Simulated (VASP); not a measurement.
NaFeN:

```
Na Fe N
1.0
     2.85162    0.00000    0.00000
    -1.42581    2.46958    0.00000
     0.00000    0.00000    9.33271
Na Fe N
2 2 2
Cartesian
  1.4258 0.8232 7.1165
  0.0000 1.6464 2.4501
  0.0000 0.0000 4.7931
  0.0000 0.0000 0.1267
  0.0000 1.6464 5.3059
  1.4258 0.8232 0.6396
```

This cell differs from its parent crystal: strain -4.1%.

Program: VASP 6.6.1. Alike in all runs: task single point; potentials or basis VASP PAW PBE potentials, release 64 (Na_pv, Fe, N); no spin polarisation; cell as given; cutoff (eV) 520.

Order these runs on this cell by their pressure, lowest first.
A. level r2SCAN; k mesh 12 × 12 × 4; smearing gaussian 0.01 eV
B. level HSE06; k mesh 6 × 6 × 2; smearing gaussian 0.01 eV; grid for exact exchange (PRECFOCK) Fast; share of exact exchange 0.25; screening parameter 0.2079 1/Å
C. level PBE; k mesh 12 × 12 × 4; smearing fermi-dirac 0.02 eV

B (18.8 GPa), A (21.2 GPa), C (25.1 GPa).

Caveats: some runs use coarse meshes; the PAW data sets were made with another functional, which shifts forces and pressure a little (at least some runs); the stress differs along the axes, from 11 to 26 GPa (at least some runs); the stress differs along the axes, from 15 to 30 GPa (at least some runs).

Wall time of the runs with 6 atoms in the input: PBE single point, 59 s on one MPI rank of AMD EPYC 9R45 (Zen 5); r2SCAN single point, 3.9 min on one MPI rank of AMD EPYC 9R45 (Zen 5); HSE06 single point, 8.3 min on 4 MPI ranks of Intel Xeon Platinum 8259CL (Skylake/Cascade Lake). This isn't a like-for-like benchmark. The hosts were shared with other jobs.
